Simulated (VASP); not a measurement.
Write the native input for VASP 6.6.1 that does the following.

```
Task                   : single point
Functional             : PBE
Potentials or basis    : VASP PAW PBE potentials, release 64 (Ga_d, Sb)
Cutoff                 : 500 eV
k mesh                 : 10 × 10 × 8
Occupations            : fermi-dirac, width 0.1 eV
Spin                   : no spin polarisation
Dipole correction      : no
Further INCAR settings : ALGO = Normal; EDIFF = 1e-06; NBANDS = 22
```

The structure of Ga2Sb lies in POSCAR:

```
Ga2Sb
1.0
    3.9316292354     -0.0000002887      0.0000000000
   -1.9658143677      3.4048909405      0.0000000000
    0.0000000000      0.0000000000      4.4914030000
Ga Sb
2 1
Direct
    0.3333333333      0.6666666667      0.5000000000
    0.6666666667      0.3333333333      0.5000000000
    0.0000000000      0.0000000000      0.0000000000
```

One way to write it, as run:

INCAR

```
PREC     = Accurate       # precision mode
ENCUT    = 500            # plane-wave cutoff, eV
EDIFF    = 1E-6           # SCF threshold, eV
ISMEAR   = -1             # smearing method
SIGMA    = 0.1            # smearing width, eV
LREAL    = False          # projectors in reciprocal space
LASPH    = True           # aspherical terms in the spheres
NELM     = 120            # most SCF steps
ALGO     = Normal         # electronic algorithm
ISIF     = 2              # what is computed and relaxed
LWAVE    = False          # write WAVECAR
LCHARG   = True           # write CHGCAR
GGA      = PE             # functional
LELF     = True           # ELF
LVHAR    = True         
NBANDS   = 22             # bands
GGA_COMPAT= False
```

KPOINTS

```
Automatic mesh
0
Gamma
  10 10 8
```

Potentials or basis: VASP PAW PBE potentials, release 64 (Ga_d, Sb).

Launch:

```console
$ cat potpaw_PBE.64/Ga_d/POTCAR potpaw_PBE.64/Sb/POTCAR > POTCAR
$ mpirun -np 1 vasp_std > vasp.out
```

Results of the run:

```json
{
 "Pressure": "15.1 GPa",
 "Band gap on the k mesh": "zero (an odd number of electrons rules out a gap without spin polarisation)"
}
```

Caveat: the stress differs along the axes, from 4 to 21 GPa; spin-orbit coupling is left out, which moves the levels of the heavy elements.

Run time: 70 s on 1 thread of Intel Xeon 8481C, on a shared host, peak memory 0.23 GiB.
